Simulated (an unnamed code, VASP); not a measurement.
# Pd: VASP beside the unnamed code

```
Pd
1.0
     4.47870    0.00000    0.00000
    -2.23935    3.87867    0.00000
     0.00000    0.00000    2.65876
Pd
3
Direct
  0.00000 0.00000 0.00000
  0.33333 0.66667 0.50000
  0.66667 0.33333 0.50000
```

Alike in both runs: task single point; functional BLYP; k mesh 9 × 9 × 13; occupations fermi-dirac, width 0.1 eV; no spin polarisation.

|  | VASP | unnamed code |
| --- | --- | --- |
| version | VASP 6.6.1 | unnamed code |
| potentials or method | VASP PAW PBE potentials, release 64 (Pd) | plane waves (420 eV) with PAW, scalar-relativistic |
| plane-wave cutoff (eV) | 520 | 420 |
| valence electrons in the cell | 30 | 54 |

```tsv
	VASP	unnamed code	unnamed code less VASP
pressure (GPa)	13.8	13.5	-0.32
traceless stress, the component that is largest in VASP (GPa)	0.23	0.18	-0.049
```

VASP's potentials were made for PBE, not for BLYP. With one functional, cell and mesh, what is left measures potentials, basis and numerics. VASP's potentials hold 30 valence electrons a cell and the unnamed code's 54, so a difference there can come from the potentials and not from the codes.
